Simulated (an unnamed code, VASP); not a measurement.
Two plane-wave programs on As

```
As
1.0
     3.57162    0.00000    0.00000
    -1.78581    3.03125    0.00000
     0.00000    0.00000   28.57424
As
2
Direct
  0.33265 0.66529 0.47537
  0.66735 0.33471 0.52463
```

Change from the starting cell: strain along y -0.020, atoms relaxed.

Alike in both runs: functional PBE; dispersion D3(BJ); k mesh 9 × 9 × 1; occupations gaussian, width 0.02 eV; no spin polarisation.

The unnamed code relaxed the structure, and its values are those at the end. VASP's run is a single point on that final structure, the one shown.

```csv
,VASP,unnamed code
version,VASP 6.6.1,unnamed code
potentials or method,"VASP PAW PBE potentials, release 64 (As_d)","scalar-relativistic, plane waves, PAW"
plane-wave cutoff (eV),400,420
valence electrons in the cell,30,30
```

```tsv
	VASP	unnamed code	unnamed code less VASP
gap on the k mesh at the Fermi level (eV)	1.25	1.25	-0.004
least direct gap on the mesh (eV)	2.03	2.03	+0.003
rms of the force components (eV/Å)	0.013	0.005	-0.0072
```

The unnamed code's warnings: stress scf threshold loose.

How long it took:

- unnamed code: 32 s of wall time on 1 thread (processor not recorded), started by `dft run input.yaml --threads 1 --pin off --max-ram 3072MiB --backend cpu --events-out ev --progress --plain --runs-dir out`.

Each run was timed once on a shared host, so it is rough. The unnamed code's time covers its whole relaxation, of 4 steps. The unnamed code was a development build.
